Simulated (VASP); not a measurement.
# AgH16O8F in VASP: a series of runs

The runs below take AgH16O8F through single point, with PBE+D3(BJ).

All numbers are computed with VASP 6.6.1; they aren't measurements. Logs are shortened: lines on timing, memory, paths and dates and some standing lists are left out, and cuts for length are marked.

## 1. The cell of the first run

The cell holds a disordered packing, 26 atoms: a = 6.785 Å, b = 6.785 Å, c = 6.785 Å, α = 90.00°, β = 90.00°, γ = 90.00°.

## 2. Single point, PBE+D3(BJ)

The input, INCAR:

```
ALGO     = Normal         # electronic algorithm
EDIFF    = 1E-6           # SCF threshold, eV
ENCUT    = 520            # plane-wave cutoff, eV
GGA      = PE             # functional
GGA_COMPAT= False        
ISIF     = 2              # what is computed and relaxed
ISMEAR   = -1             # smearing method
IVDW     = 12             # dispersion correction
LASPH    = True           # aspherical terms in the spheres
LCHARG   = False          # write CHGCAR
LREAL    = False          # projectors in reciprocal space
LWAVE    = False          # write WAVECAR
NBANDS   = 60             # bands
NELM     = 120            # most SCF steps
PREC     = Accurate       # precision mode
SIGMA    = 0.05           # smearing width, eV
```

The input, KPOINTS:

```
k-points
0
Gamma
  1 1 1
```

The input, POSCAR:

```
AgH16O8F
1.0
    6.7853200000      0.0000000000      0.0000000000
    0.0000000000      6.7853200000      0.0000000000
    0.0000000000      0.0000000000      6.7853200000
O H Ag F
8 16 1 1
Direct
    0.3926712373      0.7405840845      0.1758207424
    0.8915865427      0.2807236799      0.4530663255
    0.8101902342      0.8387224184      0.6254826596
    0.4845902625      0.1326098106      0.4572518319
    0.5970683770      1.0140715545     -0.0233150389
    0.2310723739      0.4875525399      0.6420330950
    0.1891730972      0.0913147796      0.2417719430
    0.6118797640      0.4392718398      0.8242647362
    0.3065588653      0.7029587403      0.0661280529
    0.4204223235      0.6276048882      0.2526041513
    1.0007339374      0.3326151162      0.5248683924
    0.9411641603      0.1905879163      0.3578460559
    0.9385998007      0.8315746347      0.6937771542
    0.8232773104      0.9698142460      0.5551985757
    0.5971273278      0.2161725608      0.4588435033
    0.3850223718      0.1567354229      0.3571975972
    0.5375133376      0.9138699428      0.0656269712
    0.6872188784      0.9324247051     -0.1026038566
    0.3663791833      0.4499271958      0.6844481911
    0.2015085508      0.6158884179      0.7152941939
    0.2049129592      0.1534047031      0.1165015062
    0.1872277210     -0.0505208303      0.2095995473
    0.6967099562      0.5346247487      0.7591241091
    0.6774035712      0.3167131395      0.8362906982
    0.3506982722      0.0060719318      0.7138793749
    0.1469790666      0.8071100552      0.8571150661
```

Potentials or basis: VASP PAW PBE potentials, release 64 (O, H, Ag, F).

The run is started by

```bash
$ cat potpaw_PBE.64/O/POTCAR potpaw_PBE.64/H/POTCAR potpaw_PBE.64/Ag/POTCAR potpaw_PBE.64/F/POTCAR > POTCAR
$ mpirun -np 1 vasp_gam > vasp.out
```

OUTCAR:

```text
EDIFF = 1E-6
   ENCUT = 520
   GGA = PE
   ISIF = 2
   ISMEAR = -1
   IVDW = 12
   LASPH = True
   LREAL = False
   NELM = 120
   PREC = Accurate
 IVDW          = 12

 ion  position               nearest neighbor table
   1  0.393  0.741  0.176-  10 0.95   9 0.98
   2  0.892  0.281  0.453-  12 0.95  11 0.95
   3  0.810  0.839  0.625-  13 0.99  14 1.01
   4  0.485  0.133  0.457-  15 0.95  16 0.97  25 2.14
   5  0.597  0.014  0.977-  18 0.99  17 0.99  25 2.44
   6  0.231  0.488  0.642-  19 1.00  20 1.02
   7  0.189  0.091  0.242-  21 0.95  22 0.99
   8  0.612  0.439  0.824-  24 0.95  23 0.97
   9  0.307  0.703  0.066-   1 0.98
  10  0.420  0.628  0.253-   1 0.95
  11  0.001  0.333  0.525-   2 0.95
  12  0.941  0.191  0.358-   2 0.95
  13  0.939  0.832  0.694-   3 0.99
  14  0.823  0.970  0.555-   3 1.01
[... 8 lines left out ...]
  23  0.697  0.535  0.759-   8 0.97
  24  0.677  0.317  0.836-   8 0.95
  25  0.351  0.006  0.714-   4 2.14  26 2.16   5 2.44
  26  0.147  0.807  0.857-  25 2.16

  LATTYP: Found a simple cubic cell.
 ALAT       =     6.7853200000

  Lattice vectors:

 A1 = (   6.7853200000,   0.0000000000,   0.0000000000)
 A2 = (   0.0000000000,   6.7853200000,   0.0000000000)
 A3 = (   0.0000000000,   0.0000000000,   6.7853200000)

Analysis of symmetry for initial positions (statically):
=====================================================================
 Subroutine PRICEL returns:
 Original cell was already a primitive cell.

 Routine SETGRP: Setting up the symmetry group for a
 simple cubic supercell.

 Subroutine GETGRP returns: Found  1 space group operations
 (whereof  1 operations were pure point group operations)
 out of a pool of 48 trial point group operations.

The static configuration has the point symmetry C_1 .

Analysis of symmetry for dynamics (positions and initial velocities):
=====================================================================
 Subroutine PRICEL returns:
 Original cell was already a primitive cell.

 Routine SETGRP: Setting up the symmetry group for a
 simple cubic supercell.

 Subroutine GETGRP returns: Found  1 space group operations
 (whereof  1 operations were pure point group operations)
 out of a pool of 48 trial point group operations.

[... 124 lines left out ...]
   EDIFF  = 0.1E-05   stopping-criterion for ELM
   LREAL  =      F    real-space projection
   EDIFFG = 0.1E-04   stopping-criterion for IOM
   NSW    =      0    number of steps for IOM
   IBRION =     -1    ionic relax: 0-MD 1-quasi-New 2-CG
   NFREE  =      0    steps in history (QN), initial steepest desc. (CG)
   ISIF   =      2    stress and relaxation
   ISYM   =      2    0-nonsym 1-usesym 2-fastsym
   POTIM  = 0.5000    time-step for ionic-motion
   TEBEG  =    0.0;   TEEND  =   0.0 temperature during run
   PSTRESS=    0.0 pullay stress
   NELECT =      82.0000    total number of electrons
   NUPDOWN=      -1.0000    fix difference up-down
   EMIN   =  10.00;   EMAX   =-10.00  energy-range for DOS
   EFERMI =   0.00;   METHOD = LEGACY
   ISMEAR =    -1;   SIGMA  =   0.05  broadening in eV -4-tet -1-fermi 0-gaus
   EFERMI_NEDOS =   21; number of points for ismear=-14 and -15
   IALGO  =     38    algorithm
   IMIX   =      4    mixing-type and parameters
     AMIX     =   0.40;   BMIX     =  1.00
     AMIX_MAG =   1.60;   BMIX_MAG =  1.00
  volume/ion in A,a.u.               =      12.02        81.08
  Fermi-wavevector in a.u.,A,eV,Ry     =   1.048196  1.980803 14.948920  1.098715
  Thomas-Fermi vector in A             =   2.183107
   LORBIT       =      0    0 simple, 1 ext, 2 COOP (PROOUT), +10 PAW based schemes
   GGA     = PE    functional components
   LHFCALC =     F    Hartree Fock is set to
   AEXX    =    0.0000 exact exchange contribution
   IVDW    =    12    specifies the selected vdW correction
   LEPSILON=     F    determine dielectric tensor
   LRPA    =     F    only Hartree local field effects (RPA)
 non-spin polarized calculation
  energy-cutoff  :      520.00
  volume of cell :      312.40
 maximum number of plane-waves:      4193
 NGX is ok and might be reduce to    50

 number of electron      81.9999998 magnetization

 Free energy of the ion-electron system (eV)
  ---------------------------------------------------
  ext. energy  EPLUGINS =         0.00000000
  ---------------------------------------------------
  free energy    TOTEN  =      -122.69615366 eV

  energy without entropy =     -122.69615366  energy(sigma->0) =     -122.69615366

 E-fermi :  -1.2526     XC(G=0):  -6.6173

 val. band max:       -2.4805526570   @ k =   0.0000   0.0000   0.0000
 cond. band min:       0.4209348119   @ k =   0.0000   0.0000   0.0000
 fundamental gap:      2.9014874688
 Fermi energy:        -1.2525724704

 k-point     1 :       0.0000    0.0000    0.0000
  band No.  band energies     occupation
      1     -23.7811      2.00000
      2     -23.2491      2.00000
      3     -22.6809      2.00000
      4     -22.3641      2.00000
      5     -22.1910      2.00000
      6     -22.0373      2.00000
[... 45 lines left out ...]
     52       6.2332      0.00000
     53       6.4806      0.00000
 [bands above 53 left out]

------------------------ aborting loop because EDIFF is reached ----------------------------------------

 Edisp (eV)   -1.03487

 E8    (eV) :    -0.2584

  FORCE on cell =-STRESS in cart. coord.  units (eV):
  Direction    XX          YY          ZZ          XY          YZ          ZX
  --------------------------------------------------------------------------------------
  -------------------------------------------------------------------------------------
  Total       1.96878    -0.03936     2.34286    -1.03307    -0.18060     0.78388
  in kB      10.09711    -0.20189    12.01562    -5.29822    -0.92621     4.02024
  external pressure =        7.30 kB  Pullay stress =        0.00 kB

 VOLUME and BASIS-vectors are now :
 -----------------------------------------------------------------------------
  energy-cutoff  :      520.00
  volume of cell :      312.40
      direct lattice vectors                 reciprocal lattice vectors
     6.785320000  0.000000000  0.000000000     0.147376984  0.000000000  0.000000000
     0.000000000  6.785320000  0.000000000     0.000000000  0.147376984  0.000000000
     0.000000000  0.000000000  6.785320000     0.000000000  0.000000000  0.147376984

 POSITION                                       TOTAL-FORCE (eV/Angst)
 -----------------------------------------------------------------------------------
      2.66440      5.02510      1.19300        -0.493675      1.119386     -0.715534
      6.04970      1.90480      3.07420        -2.230895      0.014654      0.396483
      5.49740      5.69100      4.24410         0.349594      1.433382     -0.363406
      3.28810      0.89980      3.10260         0.053590     -0.897299      0.991098
      4.05130      0.09548      6.62712         0.316745     -0.354414     -0.027984
      1.56790      3.30820      4.35640         0.216886      0.595072      0.350244
[... 18 lines left out ...]
      2.37960      0.04120      4.84390        -0.141217     -0.082298     -0.144507
      0.99730      5.47650      5.81580        -0.075183     -0.036089      0.149097
 -----------------------------------------------------------------------------------
    total drift:                                0.001147      0.001066      0.000013

  FREE ENERGIE OF THE ION-ELECTRON SYSTEM (eV)
  ---------------------------------------------------
  free  energy   TOTEN  =      -123.7310256616 eV

  energy  without entropy=     -123.7310256616  energy(sigma->0) =     -123.73102566
```

OSZICAR:

```text
N       E                     dE             d eps       ncg     rms          rms(c)
DAV:   1     0.720606653310E+03    0.72061E+03   -0.45240E+04   120   0.127E+03
DAV:   2    -0.612744348152E+02   -0.78188E+03   -0.74460E+03   148   0.318E+02
DAV:   3    -0.135010156605E+03   -0.73736E+02   -0.73229E+02   144   0.105E+02
DAV:   4    -0.136199384068E+03   -0.11892E+01   -0.11868E+01   144   0.146E+01
DAV:   5    -0.136217548565E+03   -0.18164E-01   -0.18141E-01   152   0.174E+00    0.227E+01
DAV:   6    -0.123061906324E+03    0.13156E+02   -0.43338E+01   136   0.274E+01    0.920E+00
DAV:   7    -0.122856524561E+03    0.20538E+00   -0.17015E+00   136   0.546E+00    0.596E+00
DAV:   8    -0.122692628555E+03    0.16390E+00   -0.38271E-01   152   0.328E+00    0.615E-01
DAV:   9    -0.122691015182E+03    0.16134E-02   -0.53976E-02   144   0.988E-01    0.339E-01
DAV:  10    -0.122695214572E+03   -0.41994E-02   -0.52318E-03   128   0.356E-01    0.151E-01
DAV:  11    -0.122696236793E+03   -0.10222E-02   -0.14819E-03   128   0.234E-01    0.549E-02
DAV:  12    -0.122696198841E+03    0.37952E-04   -0.36426E-04   152   0.973E-02    0.308E-02
DAV:  13    -0.122696171907E+03    0.26934E-04   -0.47457E-05   136   0.353E-02    0.125E-02
DAV:  14    -0.122696154254E+03    0.17654E-04   -0.13936E-05   128   0.229E-02    0.490E-03
DAV:  15    -0.122696153664E+03    0.58928E-06   -0.39862E-06   136   0.979E-03
   1 F= -.12373103E+03 E0= -.12373103E+03  d E =-.551485E-10
```

stdout:

```text
POSCAR found type information on POSCAR O H AgF
 POSCAR found :  4 types and      26 ions
 scaLAPACK will be used
 -----------------------------------------------------------------------------
|                                                                             |
|                                                                             |
|     You have a (more or less) 'large supercell' and for larger cells it     |
|     might be more efficient to use real-space projection operators.         |
|     Therefore, try LREAL= Auto in the INCAR file.                           |
|     Mind: For very accurate calculation, you might also keep the            |
|     reciprocal projection scheme (i.e. LREAL=.FALSE.).                      |
|                                                                             |
 -----------------------------------------------------------------------------

 LDA part: xc-table for (Slater+PW92), standard interpolation
 POSCAR, INCAR and KPOINTS ok, starting setup
 FFT: planning ... GRIDC
 FFT: planning ... GRID_SOFT
 FFT: planning ... GRID
 WAVECAR not read
 entering main loop
```

It took 24 s on 1 thread of AMD EPYC 7R13 (Zen 3), shared host; peak memory 0.3 GiB.

What came out:

| Quantity | Value |
| --- | --- |
| Free energy | -123.7310 eV |
| Pressure | 0.7 GPa |
| Largest force | 2.266 eV/Å |
| Dispersion energy per atom | -0.040 eV |

Forces on the atoms (eV/Å):
```
O   -0.494  1.119 -0.716
O   -2.231  0.015  0.396
O    0.350  1.433 -0.363
O    0.054 -0.897  0.991
O    0.317 -0.354 -0.028
O    0.217  0.595  0.350
O   -0.758 -0.482  0.200
O   -1.078  1.333 -0.072
H   -0.081 -0.131 -0.247
H    0.266 -1.105  0.795
H    1.276  0.607  0.584
H    0.925 -0.544 -0.878
H    0.105 -0.204  0.216
H   -0.384 -1.244  0.640
H    1.041  0.979 -0.121
H   -0.412  0.048 -0.594
H    0.048  0.114  0.215
H    0.061  0.244 -0.206
H   -0.511  0.231  0.002
H    0.222 -1.059 -0.385
H   -0.051  0.491 -1.055
H    0.350  0.157  0.247
H    0.208 -0.118 -0.113
H    0.777 -1.107  0.136
Ag  -0.141 -0.082 -0.145
F   -0.075 -0.036  0.149
```

Levels at points of the mesh, in eV from the Fermi level:
```tsv
k point	band 37	band 38	band 39	band 40	band 41	band 42	band 43	band 44	band 45	band 46
(0.00, 0.00, 0.00)	-2.36	-2.19	-2.16	-2.10	-1.23	1.67	4.34	4.82	5.11	5.60
```

Caveat: the k points lie up to 0.93 Å⁻¹ apart, too coarse for converged energies, forces and pressures.

(Part 1 of 2 ends here.)
